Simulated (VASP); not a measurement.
# BeTe: single point with PBEsol

BeTe:

```
CELL_PARAMETERS angstrom
0.00000 2.77000 2.77000
2.77000 0.00000 2.77000
2.77000 2.77000 0.00000
ATOMIC_POSITIONS crystal
Be 0.01625 0.98375 0.01625
Te 0.75000 0.75000 0.75000
```

This cell differs from its parent crystal: one atom moved.

```json
{
  "Program": "VASP 6.6.1",
  "Task": "single point",
  "Functional": "PBEsol",
  "Potentials or basis": "VASP PAW PBE potentials, release 64 (Be, Te)",
  "Cutoff": "600 eV",
  "k mesh": "8 × 8 × 8",
  "Occupations": "gaussian, width 0.02 eV",
  "Spin": "no spin polarisation"
}
```

* Pressure: 2.8 GPa
* Largest force: 0.683 eV/Å
* Band gap on the k mesh: 1.44 eV, indirect (least direct gap 3.13 eV)

Forces on the atoms (eV/Å):
```
Be   0.000 -0.683  0.000
Te   0.000  0.683  0.000
```

Stress tensor (GPa, compression positive):
```
 2.86  0.00 -2.09
 0.00  2.61  0.00
-2.09  0.00  2.86
```

Levels at points of the mesh, in eV from the valence-band top:
| k point | band 1 | band 2 | band 3 | band 4 | band 5 | band 6 | band 7 | band 8 |
| --- | --- | --- | --- | --- | --- | --- | --- | --- |
| (0.00, 0.00, 0.00) | -12.94 | -0.57 | -0.25 | 0.00 | 3.13 | 3.27 | 3.50 | 3.83 |
| (0.50, 0.00, 0.00) | -11.45 | -6.24 | -1.63 | -1.28 | 2.92 | 4.06 | 4.61 | 7.43 |
| (0.00, 0.50, 0.00) | -11.47 | -6.09 | -1.70 | -1.32 | 2.86 | 3.94 | 4.47 | 7.31 |
| (0.50, 0.50, 0.00) | -10.92 | -5.68 | -3.10 | -3.10 | 1.45 | 2.26 | 9.77 | 9.77 |
| (0.50, 0.00, 0.50) | -10.92 | -5.66 | -3.24 | -3.01 | 1.44 | 2.30 | 9.59 | 9.93 |

Wall time 58 s on 1 thread of Intel Xeon 8259CL (shared host), peak memory 0.21 GiB.

Caveat: the cell differs from its parent crystal (one atom moved); the PAW data sets were made with another functional, which shifts forces and pressure a little; spin-orbit coupling is left out, which moves the levels of the heavy elements. A k mesh can miss the band edges.
